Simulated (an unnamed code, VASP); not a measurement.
**Al: VASP beside the unnamed code**

```
Al
1.0
     0.00000    1.90464    2.28557
     1.90464    0.00000    2.28557
     1.90464    1.90464    0.00000
Al
1
Direct
  0.00000 0.00000 0.00000
```

Alike in both runs: task single point; functional r2SCAN; k mesh 22 × 22 × 22; occupations gaussian, width 0.15 eV; no spin polarisation.

|  | VASP | unnamed code |
| --- | --- | --- |
| version | VASP 6.6.1 | unnamed code |
| potentials or method | VASP PAW PBE potentials, release 64 (Al) | scalar-relativistic, plane waves, PAW |
| plane-wave cutoff (eV) | 520 | 500 |
| valence electrons in the cell | 3 | 3 |

|  | VASP | unnamed code | unnamed code less VASP |
| --- | --- | --- | --- |
| gap on the k mesh at the Fermi level (eV) | none | none | - |
| pressure (GPa) | -0.9 | -0.6 | +0.29 |
| traceless stress, the component that is largest in VASP (GPa) | -9.55 | -9.57 | -0.019 |

VASP's potentials were made for PBE, not for r2SCAN. A gap of «none» marks a metal or a gap that the smearing closes. The functional is the same, so the differences come from potentials, cutoffs and numerics.

How long it took:

- unnamed code: 16 s of wall time on 1 thread of an AMD EPYC 7R43 (Zen 3), started by `dft run input.yaml --threads 1 --pin off --max-ram 2560MiB --backend cpu --events-out ev --progress --plain --runs-dir out`.

Each time is that of a single run on a shared host, so it is rough. A time includes anything else that the run computed. The unnamed code was a development build.
